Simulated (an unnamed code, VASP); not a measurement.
Two plane-wave programs on CsI2

```
CELL_PARAMETERS angstrom
6.65499 0.00000 0.00000
0.00000 6.65499 0.00000
0.00000 0.00000 6.65499
ATOMIC_POSITIONS crystal
Cs 0.00000 0.00000 0.00000
Cs 0.50000 0.50000 0.50000
I 0.25000 0.25000 0.25000
I 0.25000 0.75000 0.75000
I 0.75000 0.75000 0.25000
I 0.75000 0.25000 0.75000
```

Alike in both runs: task relaxation of cell and atoms; functional PBE; k mesh 4 × 4 × 4; occupations gaussian, width 0.1 eV; no spin polarisation.

```csv
,VASP,unnamed code
version,VASP 6.6.1,unnamed code
potentials or method,"VASP PAW PBE potentials, release 64 (Cs_sv, I), cutoff 600 eV","scalar-relativistic, plane waves, PAW"
valence electrons in the cell,46,86
```

The unnamed code gave:

* relaxed volume (Å³/atom): 108.39
* relaxed length of the cell vector where the two differ most in proportion (Å): 8.664

Task: Estimate VASP's values.

Result: Relaxed volume (Å³/atom): 112.06; relaxed length of the cell vector where the two differ most in proportion (Å): 8.761.

VASP's potentials hold 46 valence electrons a cell and the unnamed code's 86, so a difference there can come from the potentials and not from the codes.

Spin-orbit coupling is off throughout. Noted on VASP's run: the volume moved by over 15 %.

Time and hardware:

- unnamed code: 207 s of wall time on 1 thread of an AMD EPYC 7R43 (Zen 3), started by `dft run input.yaml --threads 1 --pin off --max-ram 2560MiB --backend cpu --events-out ev --progress --plain --runs-dir out`.

Each time is that of a single run on a shared host, so it is rough. The unnamed code's time covers its whole relaxation, of 10 steps. The unnamed code was a development build. These times show the scale of the cost.
